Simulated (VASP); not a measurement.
# Ga2AgSe4 (P1) in VASP: notebook

Runs on Ga2AgSe4. Level: PBE. Tasks: single point.

Program: VASP 6.6.1. These are calculated values, not measurements. Logs are shortened: lines on timing, memory, paths and dates and some standing lists are left out, and cuts for length are marked.

## Step 1: The cell of the first run

The typed cell holds 7 atoms: a = 6.056 Å, b = 6.056 Å, c = 6.983 Å, α = 64.30°, β = 64.30°, γ = 90.00°.

## Step 2: Single point, PBE

Contents of INCAR:

```
PREC = Accurate
ENCUT = 400
EDIFF = 1E-6
ISMEAR = 1
SIGMA = 0.15
LREAL = False
LASPH = True
NELM = 120
ALGO = Normal
ISIF = 2
LWAVE = False
LCHARG = False
GGA = PE
NBANDS = 40
GGA_COMPAT = False
```

Contents of KPOINTS:

```
regular mesh
0
Gamma
  3 3 3
```

Contents of POSCAR:

```
Ga2AgSe4
1.0
    0.0000000000      6.0557570000     -0.0000002700
    6.0557570000      0.0000000000     -0.0000002700
    3.0278782500      3.0278782500     -5.5153722700
Ag Ga Se
1 2 4
Direct
   -0.0091304752      0.1398413214     -0.1713097483
    0.4854797930      0.4845676032      0.0254928827
    0.2534775306      0.7623343093      0.4930207052
    0.3793626396      0.4164265443      0.7462195811
    0.6205332658      0.1221176259      0.2365925155
    0.8392305736      0.8587366403      0.7014649877
    0.1208180917      0.5442680419      0.3222821114
```

Potentials or basis: VASP PAW PBE potentials, release 64 (Ag, Ga_d, Se).

On the command line:

```sh
> cat potpaw_PBE.64/Ag/POTCAR potpaw_PBE.64/Ga_d/POTCAR potpaw_PBE.64/Se/POTCAR > POTCAR
> mpirun -np 1 vasp_std > vasp.out
```

OUTCAR:

```text
PREC = Accurate
   ENCUT = 400
   EDIFF = 1E-6
   ISMEAR = 1
   LREAL = False
   LASPH = True
   NELM = 120
   ISIF = 2
   GGA = PE

 ion  position               nearest neighbor table
   1  0.991  0.140  0.829-   6 2.56   4 2.58   5 2.71   7 3.03
   2  0.485  0.485  0.025-   5 2.43   7 2.45   4 2.48   6 2.49
   3  0.253  0.762  0.493-   7 2.45   4 2.46   5 2.46   6 2.51
   4  0.379  0.416  0.746-   3 2.46   2 2.48   1 2.58
   5  0.621  0.122  0.237-   2 2.43   3 2.46   1 2.71
   6  0.839  0.859  0.701-   2 2.49   3 2.51   1 2.56
   7  0.121  0.544  0.322-   2 2.45   3 2.45   1 3.03

  LATTYP: Found a body centered tetragonal cell.
 ALAT       =     6.0557570000
 C/A-ratio  =     1.8215301572

  Lattice vectors:

 A1 = (  -3.0278782500,   3.0278787500,   5.5153720000)
 A2 = (   3.0278787500,  -3.0278782500,   5.5153720000)
 A3 = (   3.0278782500,   3.0278782500,  -5.5153722700)

Analysis of symmetry for initial positions (statically):
=====================================================================
 Subroutine PRICEL returns:
 Original cell was already a primitive cell.

 Routine SETGRP: Setting up the symmetry group for a
 body centered tetragonal supercell.

 Subroutine GETGRP returns: Found  1 space group operations
 (whereof  1 operations were pure point group operations)
 out of a pool of 16 trial point group operations.

The static configuration has the point symmetry C_1 .

Analysis of symmetry for dynamics (positions and initial velocities):
=====================================================================
 Subroutine PRICEL returns:
 Original cell was already a primitive cell.

 Routine SETGRP: Setting up the symmetry group for a
 body centered tetragonal supercell.

 Subroutine GETGRP returns: Found  1 space group operations
 (whereof  1 operations were pure point group operations)
 out of a pool of 16 trial point group operations.

The dynamic configuration has the point symmetry C_1 .

 Subroutine INISYM returns: Found  1 space group operations
 (whereof  1 operations are pure point group operations),
 and found     1 'primitive' translations

----------------------------------------------------------------------------------------

                                     Primitive cell

  volume of cell :     202.2608

  direct lattice vectors                    reciprocal lattice vectors
     0.000000000  6.055757000 -0.000000270     0.000000004  0.165132125  0.090655709
     6.055757000  0.000000000 -0.000000270     0.165132125  0.000000004  0.090655709
     3.027878250  3.027878250 -5.515372270    -0.000000008 -0.000000008 -0.181311433

  length of vectors
     6.055757000  6.055757000  6.982508480     0.188380138  0.188380138  0.181311433

  position of ions in fractional coordinates (direct lattice)
     0.990869525  0.139841321  0.828690252
     0.485479793  0.484567603  0.025492883
     0.253477531  0.762334309  0.493020705
     0.379362640  0.416426544  0.746219581
     0.620533266  0.122117626  0.236592515
     0.839230574  0.858736640  0.701464988
     0.120818092  0.544268042  0.322282111

  ion indices of the primitive-cell ions
   primitive index   ion index
                 1           1
                 2           2
                 3           3
                 4           4
                 5           5
                 6           6
                 7           7

----------------------------------------------------------------------------------------

 KPOINTS: regular mesh

Automatic generation of k-mesh.
 Grid dimensions read from file:
 generate k-points for:    3    3    3

 Generating k-lattice:

  Cartesian coordinates                     Fractional coordinates (reciprocal lattice)
     0.000000001  0.055044042  0.030218570     0.333333333  0.000000000 -0.000000000
     0.055044042  0.000000001  0.030218570     0.000000000  0.333333333 -0.000000000
    -0.000000003 -0.000000003 -0.060437144     0.000000000  0.000000000  0.333333333

  Length of vectors
     0.062793379  0.062793379  0.060437144

  Shift w.r.t. Gamma in fractional coordinates (k-lattice)
     0.000000000  0.000000000  0.000000000

 Subroutine IBZKPT returns following result:
 ===========================================

 Found     14 irreducible k-points:

 Following reciprocal coordinates:
            Coordinates               Weight
  0.000000  0.000000  0.000000      1.000000
  0.333333 -0.000000 -0.000000      2.000000
 -0.000000 -0.333333 -0.333333      2.000000
 -0.333333 -0.000000 -0.333333      2.000000
 -0.000000  0.333333 -0.000000      2.000000
  0.333333  0.333333 -0.000000      2.000000
  0.333333 -0.333333 -0.333333      2.000000
 -0.333333 -0.333333  0.333333      2.000000
 -0.333333  0.333333 -0.333333      2.000000
 -0.333333  0.333333  0.000000      2.000000
  0.333333  0.333333  0.333333      2.000000
  0.000000  0.000000  0.333333      2.000000
 -0.333333  0.000000  0.333333      2.000000
 -0.000000  0.333333 -0.333333      2.000000
   k-points           NKPTS =     14   k-points in BZ     NKDIM =     14   number of bands    NBANDS=     40
   number of dos      NEDOS =    301   number of ions     NIONS =      7
   total plane-waves  NPLWV =  76800
   dimension x,y,z NGX =    40 NGY =   40 NGZ =   48
   dimension x,y,z NGXF=    80 NGYF=   80 NGZF=   96
   ions per type =               1   2   4
   NGX,Y,Z   is equivalent  to a cutoff of  10.98, 10.98, 11.43 a.u.
   NGXF,Y,Z  is equivalent  to a cutoff of  21.96, 21.96, 22.86 a.u.
 SYSTEM =  unknown system
   PREC   = accura    normal or accurate (medium, high low for compatibility)
   ISTART =      0    job   : 0-new  1-cont  2-samecut
   ICHARG =      2    charge: 1-file 2-atom 10-const
   ISPIN  =      1    spin polarized calculation?
   LNONCOLLINEAR =      F non collinear calculations
   LSORBIT =      F    spin-orbit coupling
   LASPH  =      T    aspherical Exc in radial PAW
   ENCUT  =  400.0 eV  29.40 Ry    5.42 a.u.   9.88  9.88 11.39*2*pi/ulx,y,z
   NELM   =    120;   NELMIN=  2; NELMDL= -5     # of ELM steps
   EDIFF  = 0.1E-05   stopping-criterion for ELM
   LREAL  =      F    real-space projection
   EDIFFG = 0.1E-04   stopping-criterion for IOM
   NSW    =      0    number of steps for IOM
   IBRION =     -1    ionic relax: 0-MD 1-quasi-New 2-CG
   NFREE  =      0    steps in history (QN), initial steepest desc. (CG)
   ISIF   =      2    stress and relaxation
   ISYM   =      2    0-nonsym 1-usesym 2-fastsym
   POTIM  = 0.5000    time-step for ionic-motion
   TEBEG  =    0.0;   TEEND  =   0.0 temperature during run
   PSTRESS=    0.0 pullay stress
   NELECT =      61.0000    total number of electrons
   NUPDOWN=      -1.0000    fix difference up-down
   EMIN   =  10.00;   EMAX   =-10.00  energy-range for DOS
   EFERMI =   0.00;   METHOD = LEGACY
   ISMEAR =     1;   SIGMA  =   0.15  broadening in eV -4-tet -1-fermi 0-gaus
   EFERMI_NEDOS =   21; number of points for ismear=-14 and -15
   IALGO  =     38    algorithm
   IMIX   =      4    mixing-type and parameters
     AMIX     =   0.40;   BMIX     =  1.00
     AMIX_MAG =   1.60;   BMIX_MAG =  1.00
  volume/ion in A,a.u.               =      28.89       194.99
  Fermi-wavevector in a.u.,A,eV,Ry     =   1.097861  2.074657 16.399100  1.205300
  Thomas-Fermi vector in A             =   2.234229
   LORBIT       =      0    0 simple, 1 ext, 2 COOP (PROOUT), +10 PAW based schemes
   GGA     = PE    functional components
   LHFCALC =     F    Hartree Fock is set to
   AEXX    =    0.0000 exact exchange contribution
   IVDW    =     0    specifies the selected vdW correction
   LEPSILON=     F    determine dielectric tensor
   LRPA    =     F    only Hartree local field effects (RPA)
 non-spin polarized calculation
 Methfessel and Paxton  Order N= 1 SIGMA  =   0.15
  energy-cutoff  :      400.00
  volume of cell :      202.26
 maximum number of plane-waves:      3689
   NGX = 19   NGY = 19   NGZ = 23

 number of electron      60.9999999 magnetization

 Free energy of the ion-electron system (eV)
  ---------------------------------------------------
  ext. energy  EPLUGINS =         0.00000000
  ---------------------------------------------------
  free energy    TOTEN  =       -24.93120119 eV

  energy without entropy =      -24.92590520  energy(sigma->0) =      -24.92943586

 E-fermi :   1.5040     XC(G=0):  -8.4983

 val. band max:        1.4738971420   @ k =   0.3333   0.3333   0.3333
 cond. band min:       1.5097094704   @ k =  -0.3333   0.3333  -0.3333
 fundamental gap:      0.0358123284
 Fermi energy:         1.5039534060

 k-point     1 :       0.0000    0.0000    0.0000
  band No.  band energies     occupation
      1     -13.0595      2.00000
      2     -13.0402      2.00000
      3     -13.0219      2.00000
      4     -12.9238      2.00000
      5     -12.9163      2.00000
      6     -12.9086      2.00000
[... 32 lines left out ...]
     39       7.1552      0.00000
     40       7.7160      0.00000

 k-point     2 :       0.3333   -0.0000   -0.0000
  band No.  band energies     occupation
      1     -13.0630      2.00000
      2     -13.0421      2.00000
      3     -13.0060      2.00000
      4     -12.9429      2.00000
      5     -12.9239      2.00000
      6     -12.9063      2.00000
[... 32 lines left out ...]
     39       7.6681      0.00000
     40       7.8564      0.00000

 k-point     3 :      -0.0000   -0.3333   -0.3333
  band No.  band energies     occupation
      1     -13.0625      2.00000
      2     -13.0330      2.00000
      3     -13.0189      2.00000
      4     -12.9395      2.00000
      5     -12.9182      2.00000
      6     -12.9150      2.00000
[... 32 lines left out ...]
     39       7.6264      0.00000
     40       7.9576      0.00000

 k-point     4 :      -0.3333   -0.0000   -0.3333
  band No.  band energies     occupation
      1     -13.0552      2.00000
      2     -13.0408      2.00000
      3     -13.0126      2.00000
      4     -12.9559      2.00000
      5     -12.9166      2.00000
      6     -12.9069      2.00000
[... 32 lines left out ...]
     39       7.5737      0.00000
     40       8.3288      0.00000
[... 342 lines left out ...]
     39       8.1723      0.00000
     40       8.3470      0.00000

 k-point    13 :      -0.3333    0.0000    0.3333
  band No.  band energies     occupation
      1     -13.0553      2.00000
      2     -13.0422      2.00000
      3     -13.0013      2.00000
      4     -12.9705      2.00000
      5     -12.9164      2.00000
      6     -12.9050      2.00000
[... 32 lines left out ...]
     39       7.7545      0.00000
     40       8.1575      0.00000

 k-point    14 :      -0.0000    0.3333   -0.3333
  band No.  band energies     occupation
      1     -13.0591      2.00000
      2     -13.0314      2.00000
      3     -13.0189      2.00000
      4     -12.9563      2.00000
      5     -12.9162      2.00000
      6     -12.9089      2.00000
[... 32 lines left out ...]
     39       7.8328      0.00000
     40       8.1023      0.00000

------------------------ aborting loop because EDIFF is reached ----------------------------------------

  FORCE on cell =-STRESS in cart. coord.  units (eV):
  Direction    XX          YY          ZZ          XY          YZ          ZX
  --------------------------------------------------------------------------------------
  -------------------------------------------------------------------------------------
  Total        0.0400228     -1.6004084     -3.0713531      0.0706936     -1.0953990      0.0052232
  in kB        0.3170344    -12.6773863    -24.3292453      0.5599885     -8.6770329      0.0413745
  external PRESSURE =     -12.2298658 kB  Pullay stress =       0.0000000 kB

 VOLUME and BASIS-vectors are now :
 -----------------------------------------------------------------------------
  energy-cutoff  :      400.00
  volume of cell :      202.26
      direct lattice vectors                 reciprocal lattice vectors
     0.000000000  6.055757000 -0.000000270     0.000000004  0.165132125  0.090655709
     6.055757000  0.000000000 -0.000000270     0.165132125  0.000000004  0.090655709
     3.027878250  3.027878250 -5.515372270    -0.000000008 -0.000000008 -0.181311433

 POSITION                                       TOTAL-FORCE (eV/Angst)
 -----------------------------------------------------------------------------------
      3.35602      8.50964     -4.57054        -0.016245     -0.077598      0.039384
      3.01161      3.01714     -0.14060         0.015047     -0.010206     -0.019532
      6.10932      3.02781     -2.71919         0.000392      0.017581     -0.022774
      4.78124      4.55679     -4.11568        -0.010430      0.011890     -0.003480
      1.45589      4.47417     -1.30490        -0.016088      0.020127      0.023967
      7.32425      7.20613     -3.86884         0.039484      0.033693     -0.007423
      4.27179      1.70748     -1.77751        -0.012160      0.004514     -0.010142
 -----------------------------------------------------------------------------------
    total drift:                               -0.000561     -0.000946      0.001095

  FREE ENERGIE OF THE ION-ELECTRON SYSTEM (eV)
  ---------------------------------------------------
  free  energy   TOTEN  =       -24.9312011917 eV

  energy  without entropy=      -24.9259052034  energy(sigma->0) =      -24.92943586
```

Run time: 98 s. Hardware: 1 thread of Intel Xeon (Emerald Rapids), shared host; peak memory 0.29 GiB.

What came out:

```yaml
Free_energy: -24.9312 eV
Pressure: -1.2 GPa
Largest_force: 0.089 eV/Å
Band_gap_on_the_k_mesh: zero (an odd number of electrons rules out a gap without spin polarisation)
```

Forces on the atoms (eV/Å):
```
Ag  -0.016 -0.078  0.039
Ga   0.015 -0.010 -0.020
Ga   0.000  0.018 -0.023
Se  -0.010  0.012 -0.003
Se  -0.016  0.020  0.024
Se   0.039  0.034 -0.007
Se  -0.012  0.005 -0.010
```

Levels at points of the mesh, in eV from the Fermi level:
| k point | band 27 | band 28 | band 29 | band 30 | band 31 | band 32 | band 33 | band 34 |
| --- | --- | --- | --- | --- | --- | --- | --- | --- |
| (0.00, 0.00, 0.00) | -1.36 | -1.00 | -0.40 | -0.16 | -0.05 | 1.39 | 3.11 | 3.53 |

Caveat: the k points lie up to 0.39 Å⁻¹ apart, too coarse for converged energies and pressures of a metal; an odd number of electrons without spin polarisation forces a metal; a magnetic or distorted state may lie lower.

## Step 3: Single point, PBE

Contents of INCAR:

```
PREC = Accurate
ENCUT = 400
EDIFF = 1E-6
ISMEAR = 1
SIGMA = 0.15
LREAL = F
LASPH = T
NELM = 120
ALGO = Normal
ISIF = 2
LWAVE = F
LCHARG = F
GGA = PE
NBANDS = 40
GGA_COMPAT = F
```

Contents of KPOINTS:

```
Automatic mesh
0
Gamma
  3 3 3
```

Contents of POSCAR:

```
Ga2AgSe4
1.0
    0.0000000000      6.0557570000     -0.0000002700
    6.0557570000      0.0000000000     -0.0000002700
    3.0278782500      3.0278782500     -5.5153722700
Ag Ga Se
1 2 4
Direct
   -0.2442510001      0.2181640209     -0.3327624869
    0.4987951281      0.5091011889      0.0013788240
    0.2647328925      0.7630626637      0.4681726992
    0.3714697700      0.4180753389      0.7481563501
    0.6304264711      0.1180707079      0.1682694753
    0.9132815804      0.8130217780      0.7943455708
    0.1292405092      0.6084015786      0.2594116464
```

Potentials or basis: VASP PAW PBE potentials, release 64 (Ag, Ga_d, Se).

On the command line:

```sh
> cat potpaw_PBE.64/Ag/POTCAR potpaw_PBE.64/Ga_d/POTCAR potpaw_PBE.64/Se/POTCAR > POTCAR
> mpirun -np 1 vasp_std > vasp.out
```

Run time: 72 s. Hardware: 1 thread of Intel Xeon (Emerald Rapids), shared host; peak memory 0.29 GiB.

It converged, with:

```yaml
Free_energy: -24.9293 eV
Pressure: -1.2 GPa
Largest_force: 0.116 eV/Å
Band_gap_on_the_k_mesh: zero (an odd number of electrons rules out a gap without spin polarisation)
```

Forces on the atoms (eV/Å):
```
Ag  -0.006  0.106 -0.046
Ga  -0.004 -0.022  0.023
Ga   0.015  0.002  0.026
Se  -0.033 -0.010  0.000
Se   0.003 -0.005 -0.006
Se   0.033 -0.060  0.030
Se  -0.008 -0.011 -0.028
```

Stress tensor (GPa, compression positive):
```
 0.07 -0.05  0.02
-0.05 -1.28 -0.91
 0.02 -0.91 -2.39
```

Levels at points of the mesh, in eV from the Fermi level:
```csv
k point,band 29,band 30,band 31,band 32,band 33,band 34
"(0.00, 0.00, 0.00)",-0.42,-0.18,-0.07,1.37,3.10,3.53
```

Caveat: the k points lie up to 0.39 Å⁻¹ apart, too coarse for converged energies and pressures of a metal; an odd number of electrons without spin polarisation forces a metal; a magnetic or distorted state may lie lower.

The gap in the log of VASP goes by the Fermi energy; the results here count the filled bands.